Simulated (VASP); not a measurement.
# C (Cmme) in VASP: settings compared

The runs below take C through relaxation of cell and atoms, with PBEsol+D3(BJ), LDA.

Everything below comes from runs of VASP 6.6.1. Logs are shortened: lines on timing, memory, paths and dates and some standing lists are left out, and cuts for length are marked.

**1. The cell of the first run**

It takes space group Cmme (No. 67, orthorhombic). Conventional cell: a = 2.456 Å, b = 4.254 Å, c = 7.173 Å, α = 90.00°, β = 90.00°, γ = 90.00°. C (site symmetry m) has 3 C at 1.42 Å within 1.9 Å.

**2. Relaxation of cell and atoms, PBEsol+D3(BJ)**

Contents of INCAR:

```
SYSTEM = C
  PREC = Accurate
  ENCUT = 600
  EDIFF = 1E-6
  ISMEAR = -1
  SIGMA = 0.15
  LREAL = .FALSE.
  LASPH = .TRUE.
  NELM = 80
  ALGO = Normal
  ISIF = 3
  LWAVE = .FALSE.
  LCHARG = .FALSE.
  GGA = PS
  IVDW = 12
  IBRION = 2
  NSW = 80
  EDIFFG = -0.01
```

Contents of KPOINTS:

```
regular mesh
0
G
  11 11 4
  0 0 0
```

Contents of POSCAR:

```
C
1.0
    1.2280500000     -2.1270600000      0.0000000000
    1.2280500000      2.1270600000      0.0000000000
    0.0000000000      0.0000000000      7.1732700000
C
4
Direct
    0.0833800000      0.9166200000      0.7531400000
    0.5833800000      0.4166200000      0.2468600000
    0.9166200000      0.0833800000      0.2468600000
    0.4166200000      0.5833800000      0.7531400000
```

Potentials or basis: VASP PAW PBE potentials, release 64 (C).

On the command line:

```
$ cat potpaw_PBE.64/C/POTCAR > POTCAR
$ mpirun -np 1 vasp_std > vasp.out
```

OUTCAR:

```text
SYSTEM = C
   PREC = Accurate
   ENCUT = 600
   EDIFF = 1E-6
   ISMEAR = -1
   LREAL = .FALSE.
   LASPH = .TRUE.
   NELM = 80
   ISIF = 3
   GGA = PS
   IVDW = 12
   IBRION = 2
   NSW = 80
   EDIFFG = -0.01
 IVDW          = 12

 ion  position               nearest neighbor table
   1  0.083  0.917  0.753-   4 1.42   4 1.42   4 1.42
   2  0.583  0.417  0.247-   3 1.42   3 1.42   3 1.42
   3  0.917  0.083  0.247-   2 1.42   2 1.42   2 1.42
   4  0.417  0.583  0.753-   1 1.42   1 1.42   1 1.42

  LATTYP: Found a hexagonal cell.
 ALAT       =     2.4561129954
 C/A-ratio  =     2.9205781711

  Lattice vectors:

 A1 = (   1.2280500000,  -2.1270600000,   0.0000000000)
 A2 = (   1.2280500000,   2.1270600000,   0.0000000000)
 A3 = (   0.0000000000,   0.0000000000,   7.1732700000)

Analysis of symmetry for initial positions (statically):
=====================================================================
 Subroutine PRICEL returns:
 Original cell was already a primitive cell.

 Routine SETGRP: Setting up the symmetry group for a
 hexagonal supercell.

 Subroutine GETGRP returns: Found  8 space group operations
 (whereof  4 operations were pure point group operations)
 out of a pool of 24 trial point group operations.

The static configuration has the point symmetry C_2h.
 The point group associated with its full space group is D_2h.

Analysis of symmetry for dynamics (positions and initial velocities):
=====================================================================
 Subroutine PRICEL returns:
 Original cell was already a primitive cell.

 Routine SETGRP: Setting up the symmetry group for a
 hexagonal supercell.

 Subroutine GETGRP returns: Found  8 space group operations
 (whereof  4 operations were pure point group operations)
 out of a pool of 24 trial point group operations.

The dynamic configuration has the point symmetry C_2h.
 The point group associated with its full space group is D_2h.

 Subroutine INISYM returns: Found  8 space group operations
 (whereof  4 operations are pure point group operations),
 and found     1 'primitive' translations

----------------------------------------------------------------------------------------

                                     Primitive cell

  volume of cell :      37.4751

  direct lattice vectors                    reciprocal lattice vectors
     1.228050000 -2.127060000  0.000000000     0.407149546 -0.235066242  0.000000000
     1.228050000  2.127060000  0.000000000     0.407149546  0.235066242  0.000000000
     0.000000000  0.000000000  7.173270000     0.000000000  0.000000000  0.139406435
[... 96 lines left out ...]
   POTIM  = 0.5000    time-step for ionic-motion
   TEBEG  =    0.0;   TEEND  =   0.0 temperature during run
   PSTRESS=    0.0 pullay stress
   NELECT =      16.0000    total number of electrons
   NUPDOWN=      -1.0000    fix difference up-down
   EMIN   =  10.00;   EMAX   =-10.00  energy-range for DOS
   EFERMI =   0.00;   METHOD = LEGACY
   ISMEAR =    -1;   SIGMA  =   0.15  broadening in eV -4-tet -1-fermi 0-gaus
   EFERMI_NEDOS =   21; number of points for ismear=-14 and -15
   IALGO  =     38    algorithm
   IMIX   =      4    mixing-type and parameters
     AMIX     =   0.40;   BMIX     =  1.00
     AMIX_MAG =   1.60;   BMIX_MAG =  1.00
  volume/ion in A,a.u.               =       9.37        63.22
  Fermi-wavevector in a.u.,A,eV,Ry     =   1.232728  2.329518 20.675654  1.519618
  Thomas-Fermi vector in A             =   2.367486
   LORBIT       =      0    0 simple, 1 ext, 2 COOP (PROOUT), +10 PAW based schemes
   GGA     = PS    functional components
   LHFCALC =     F    Hartree Fock is set to
   AEXX    =    0.0000 exact exchange contribution
   IVDW    =    12    specifies the selected vdW correction
   LEPSILON=     F    determine dielectric tensor
   LRPA    =     F    only Hartree local field effects (RPA)
 conjugate gradient relaxation of ions
 non-spin polarized calculation
  energy-cutoff  :      600.00
  volume of cell :       37.48
 maximum number of plane-waves:      1277
   NGX =  9   NGY =  9   NGZ = 29

--------------------------------------- Ionic step        1  -------------------------------------------

 number of electron      15.9999999 magnetization

 Free energy of the ion-electron system (eV)
  ---------------------------------------------------
  ext. energy  EPLUGINS =         0.00000000
  ---------------------------------------------------
  free energy    TOTEN  =       -38.58719980 eV

  energy without entropy =      -38.58416245  energy(sigma->0) =      -38.58568113

------------------------ aborting loop because EDIFF is reached ----------------------------------------

 Edisp (eV)   -0.41124

 E8    (eV) :    -0.1996
[... 111 lines left out ...]
  FREE ENERGIE OF THE ION-ELECTRON SYSTEM (eV)
  ---------------------------------------------------
  free  energy   TOTEN  =       -38.9998326555 eV

  energy  without entropy=      -38.9967632486  energy(sigma->0) =      -38.99829795

[... ionic steps 4 to 28 ...]

--------------------------------------- Ionic step       29  -------------------------------------------

 number of electron      15.9999998 magnetization

------------------------ aborting loop because EDIFF is reached ----------------------------------------
[... 79 lines left out ...]
--------------------------------------- Ionic step       31  -------------------------------------------

 number of electron      15.9999998 magnetization

 Free energy of the ion-electron system (eV)
  ---------------------------------------------------
  ext. energy  EPLUGINS =         0.00000000
  ---------------------------------------------------
  free energy    TOTEN  =       -38.57428272 eV

  energy without entropy =      -38.56942961  energy(sigma->0) =      -38.57185616

 E-fermi :   4.9275     XC(G=0): -10.6716

 val. band max:        4.8299725167   @ k =   0.3636   0.3636   0.0000
 cond. band min:       5.3917784553   @ k =   0.3636   0.2727   0.2500
 fundamental gap:      0.5618059385
 Fermi energy:         4.9275129316

 k-point     1 :       0.0000    0.0000    0.0000
  band No.  band energies     occupation
      1     -14.9083      2.00000
      2     -14.5593      2.00000
      3      -3.9164      2.00000
      4      -1.7314      2.00000
      5       1.7952      2.00000
      6       1.8189      2.00000
      7       1.8337      2.00000
      8       1.8386      2.00000
      9       8.9407      0.00000
     10      13.1062      0.00000
     11      13.1356      0.00000
     12      13.1759      0.00000
[... 331 lines left out ...]
 k-point    24 :       0.4545    0.4545    0.0000
  band No.  band energies     occupation
      1      -9.4202      2.00000
      2      -9.1606      2.00000
      3      -8.4457      2.00000
      4      -8.2461      2.00000
      5      -2.2736      2.00000
      6      -2.1892      2.00000
      7       1.8360      2.00000
      8       3.4428      1.99990
      9       5.6527      0.01578
     10       7.1950      0.00000
     11      12.8454      0.00000
     12      13.3353      0.00000

 [... further k-points ...]

------------------------ aborting loop because EDIFF is reached ----------------------------------------

 Edisp (eV)   -0.44793

 E8    (eV) :    -0.2178
[... 27 lines left out ...]
  FREE ENERGIE OF THE ION-ELECTRON SYSTEM (eV)
  ---------------------------------------------------
  free  energy   TOTEN  =       -39.0222094510 eV

  energy  without entropy=      -39.0173563378  energy(sigma->0) =      -39.01978289

 reached required accuracy - stopping structural energy minimisation
```

OSZICAR:

```text
N       E                     dE             d eps       ncg     rms          rms(c)
DAV:   1     0.576779359443E+02    0.57678E+02   -0.89046E+03  2608   0.137E+03
DAV:   2    -0.364979844075E+02   -0.94176E+02   -0.86010E+02  3668   0.241E+02
DAV:   3    -0.409793672564E+02   -0.44814E+01   -0.44395E+01  3240   0.537E+01
DAV:   4    -0.410429664162E+02   -0.63599E-01   -0.63499E-01  3248   0.727E+00
[... 211 lines left out ...]
DAV:   3    -0.385742858709E+02    0.88355E-05   -0.24669E-05  3428   0.521E-02    0.524E-03
DAV:   4    -0.385742859140E+02   -0.43015E-07   -0.63525E-06  3060   0.199E-02
  30 F= -.39022205E+02 E0= -.39019779E+02  d E =-.555164E-04
       N       E                     dE             d eps       ncg     rms          rms(c)
DAV:   1    -0.385742828461E+02    0.30249E-05   -0.62251E-05  2676   0.730E-02    0.228E-03
DAV:   2    -0.385742827182E+02    0.12786E-06   -0.77597E-07  2092   0.843E-03
  31 F= -.39022209E+02 E0= -.39019783E+02  d E =-.411586E-05
```

Wall time 5 min (1 thread of AMD EPYC 9R45 (Zen 5), shared host); peak memory 0.18 GiB.

What came out:

| Property | Result |
| --- | --- |
| Free energy | -39.0222 eV |
| Relaxed volume | 8.65 Å³/atom |
| Relaxed cell | a = 2.459 Å, b = 2.459 Å, c = 6.604 Å, α = 90.00°, β = 90.00°, γ = 119.99° |
| Space group after relaxing (to 0.1 Å) | Fmmm (No. 69) |
| Energy gained by relaxing | 5.9 meV/atom |
| Ionic steps | 31 |
| Pressure after relaxing | 0.0 GPa |
| Largest force after relaxing | 0.006 eV/Å |
| Dispersion energy per atom | -0.112 eV |

Forces in eV/Å, atoms in the order of the input:
```
C    0.000  0.006  0.000
C    0.000  0.006  0.000
C    0.000 -0.006  0.000
C    0.000 -0.006  0.000
```

The path:
```csv
step,energy change (eV),largest force (eV/Å),pressure (GPa),volume (Å³)
1,0.0000,0.0379,0.50,37.48
2,0.0009,0.1627,-3.33,37.63
3,-0.0014,0.0529,-1.22,37.54
4,-0.0043,0.0923,-1.57,37.30
5,-0.0068,0.3944,-2.26,36.77
6,-0.0072,0.3904,-2.23,36.74
7,-0.0085,0.3783,-2.19,36.63
8,-0.0109,0.3542,-2.11,36.40
9,-0.0151,0.3058,-1.90,35.96
10,-0.0209,0.2088,-1.44,35.08
11,-0.0164,0.0211,-0.15,33.31
12,-0.0222,0.1528,-1.15,34.57
13,-0.0222,0.1321,-1.02,34.38
14,-0.0231,0.0406,-0.57,34.45
15,-0.0233,0.0362,-0.24,34.49
16,-0.0233,0.0424,-0.21,34.50
17,-0.0233,0.0216,-0.06,34.50
18,-0.0233,0.0137,0.07,34.49
19,-0.0234,0.0140,0.06,34.50
20,-0.0234,0.0136,-0.03,34.51
21,-0.0234,0.0150,-0.18,34.52
22,-0.0234,0.0142,-0.09,34.51
23,-0.0234,0.0140,-0.08,34.51
24,-0.0234,0.0127,-0.08,34.51
25,-0.0235,0.0119,-0.06,34.52
26,-0.0235,0.0114,-0.03,34.52
27,-0.0236,0.0160,0.02,34.54
28,-0.0237,0.0350,0.14,34.56
29,-0.0237,0.0224,0.12,34.57
30,-0.0238,0.0097,0.04,34.58
31,-0.0238,0.0063,0.00,34.58
```

Final structure:
```xyz
4
Lattice="1.2296 -2.1293 0.0000 1.2296 2.1293 0.0000 0.0000 0.0000 6.6040" Properties=species:S:1:pos:R:3 pbc="T T T"
C     1.2296    1.7746    4.9534
C     1.2296   -0.3547    1.6506
C     1.2296   -1.7746    1.6506
C     1.2296    0.3547    4.9534
```

Caveat: the PAW data sets were made with another functional, which shifts forces and pressure a little.

**3. Relaxation of cell and atoms, LDA**

Contents of INCAR:

```
PREC     = Accurate       # precision mode
ENCUT    = 600            # plane-wave cutoff, eV
EDIFF    = 1E-6           # SCF threshold, eV
ISMEAR   = -1             # smearing method
SIGMA    = 0.15           # smearing width, eV
LREAL    = False          # projectors in reciprocal space
LASPH    = True           # aspherical terms in the spheres
NELM     = 80             # most SCF steps
ALGO     = Normal         # electronic algorithm
ISIF     = 3              # what is computed and relaxed
LWAVE    = False          # write WAVECAR
LCHARG   = False          # write CHGCAR
IBRION   = 2              # ionic algorithm
NSW      = 80             # ionic steps
EDIFFG   = -0.01          # ionic threshold
```

Contents of KPOINTS:

```
regular mesh
0
Gamma
  11 11 4
```

POSCAR is that of step 2.

Potentials or basis: VASP PAW LDA potentials, release 64 (C).

On the command line:

```
$ cat potpaw_LDA.64/C/POTCAR > POTCAR
$ mpirun -np 1 vasp_std > vasp.out
```

Run time: 4.8 min. Hardware: 1 thread of AMD EPYC 9R45 (Zen 5), shared host; peak memory 0.14 GiB.

Results (log left out):

```yaml
Free_energy: -40.4647 eV
Relaxed_volume: 8.57 Å³/atom
Relaxed_cell: a = 2.446 Å, b = 2.446 Å, c = 6.619 Å, α = 90.00°, β = 90.00°, γ = 119.99°
Space_group_after_relaxing_to_0.1_Å: Fmmm (No. 69)
Energy_gained_by_relaxing: 5.3 meV/atom
Ionic_steps: 37
Pressure_after_relaxing: 0.1 GPa
Largest_force_after_relaxing: 0.008 eV/Å
```

Forces on the atoms (eV/Å):
```
C    0.000 -0.008 -0.001
C    0.000 -0.008  0.001
C    0.000  0.008  0.001
C    0.000  0.008 -0.001
```

Step by step:
```csv
step,energy change (eV),largest force (eV/Å),pressure (GPa),volume (Å³)
1,0.0000,0.0387,-3.62,37.48
2,0.0197,0.1857,7.36,36.34
3,-0.0048,0.0250,-0.40,37.12
4,-0.0048,0.0263,-0.34,37.11
5,-0.0060,0.0951,-0.23,36.96
6,-0.0065,0.3014,-0.02,36.71
7,-0.0067,0.3017,0.00,36.69
8,-0.0070,0.3027,0.02,36.65
9,-0.0078,0.3048,-0.01,36.56
10,-0.0092,0.3089,0.01,36.38
11,-0.0118,0.3170,0.04,36.03
12,-0.0159,0.3329,0.19,35.32
13,-0.0172,0.3609,0.59,33.91
14,-0.0180,0.3501,0.38,34.50
15,-0.0206,0.0710,0.09,34.42
16,-0.0206,0.0230,0.12,34.43
17,-0.0207,0.0162,0.03,34.43
18,-0.0207,0.0112,-0.09,34.44
19,-0.0207,0.0116,-0.05,34.43
20,-0.0207,0.0153,0.11,34.42
21,-0.0207,0.0145,0.11,34.42
22,-0.0208,0.0114,0.12,34.41
23,-0.0208,0.0108,0.14,34.41
24,-0.0208,0.0233,0.18,34.39
25,-0.0208,0.0569,0.27,34.36
26,-0.0208,0.0567,0.26,34.36
27,-0.0209,0.0555,0.26,34.36
28,-0.0209,0.0534,0.25,34.36
29,-0.0209,0.0493,0.23,34.35
30,-0.0210,0.0409,0.20,34.33
31,-0.0211,0.0242,0.13,34.29
32,-0.0211,0.0172,0.10,34.28
33,-0.0211,0.0179,0.12,34.28
34,-0.0211,0.0211,0.12,34.29
35,-0.0211,0.0196,0.11,34.28
36,-0.0211,0.0189,0.09,34.28
37,-0.0211,0.0077,0.08,34.29
```

Final structure:
```
CELL_PARAMETERS angstrom
1.22302 -2.11775 0.00000
1.22302 2.11775 0.00000
0.00000 0.00000 6.61932
ATOMIC_POSITIONS crystal
C 0.08325 0.91674 0.75022
C 0.58326 0.41674 0.24978
C 0.91674 0.08325 0.24978
C 0.41674 0.58326 0.75022
```
